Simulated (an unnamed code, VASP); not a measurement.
One calculation of Hg, two programs

INCAR

```
  PREC = Accurate
  ENCUT = 500
  EDIFF = 1E-6
  ISMEAR = -1
  SIGMA = 0.01
  LREAL = F
  LASPH = T
  NELM = 120
  ALGO = Normal
  ISIF = 2
  LWAVE = F
  LCHARG = T
  GGA = CA
  LELF = T
  LVHAR = T
  NBANDS = 16
  GGA_COMPAT = F
```

Contents of KPOINTS:

```
regular mesh
0
Gamma
  11 11 11
```

The input POSCAR:

```
Hg
1.0
    1.7463233735      1.0082402698      2.1478810803
   -1.7463233735      1.0082402698      2.1478810803
    0.0000000000     -2.0164805396      2.1478810803
Hg
1
Direct
    0.0000000000      1.0000000000      0.0000000000
```

Input for the unnamed code:

```yaml
crystal:
  lattice:
    - [1.7463233735, 1.0082402698, 2.1478810803]
    - [-1.7463233735, 1.0082402698, 2.1478810803]
    - [0.0, -2.0164805396, 2.1478810803]
  atoms:
    - { symbol: Hg, position: [0.0, 1.0, 0.0] }
hamiltonian:
  xc: lda
  pseudopotentials:
    kind: paw
    paw:
      Hg: "pseudopotentials/Hg.paw"
basis:
  ecutwfc: 420
  fft_grid_basis: typed
kpoints:
  mp_grid: { grid: [11, 11, 11], shift: [0, 0, 0] }
magnetization:
  spin_polarized: false
scf:
  occupations: { method: fermi_dirac, width: 0.01 }
  lower_state_search: "off"
output:
  stress: true
```

Alike in both runs: task single point; functional LDA; k mesh 11 × 11 × 11; occupations fermi-dirac, width 0.01 eV; no spin polarisation.

|  | VASP | unnamed code |
| --- | --- | --- |
| version | VASP 6.6.1 | unnamed code |
| potentials or method | VASP PAW LDA potentials, release 64 (Hg_sv_GW), cutoff 500 eV | plane waves (420 eV) with PAW, scalar-relativistic |
| valence electrons in the cell | 20 | 20 |

|  | VASP | unnamed code | unnamed code less VASP |
| --- | --- | --- | --- |
| pressure (GPa) | -0.9 | 0.2 | +1.13 |
| traceless stress, the component that is largest in VASP (GPa) | 0.33 | 0.19 | -0.139 |

LDA's correlation is that of Perdew and Zunger in VASP and of Perdew and Wang (1992) in the unnamed code.

Neither program's run includes spin-orbit coupling.

Cost of the runs:

|  | unnamed code | VASP |
| --- | --- | --- |
| wall time | 0.94 s | not given |
| run on | 2 threads | 1 core |
| processor | Arm Neoverse V2 | Intel Xeon Platinum 8488C (Sapphire Rapids) |
| launch command | `dft run input.yaml --threads 2 --pin off --max-ram 5120MiB --backend cpu --events-out ev --progress --plain --runs-dir out` | `mpirun -np 1 vasp_std > vasp.out` |

Each time is that of a single run on a host shared with other jobs, which can slow it. A time includes anything else that the run computed. The unnamed code was a development build.
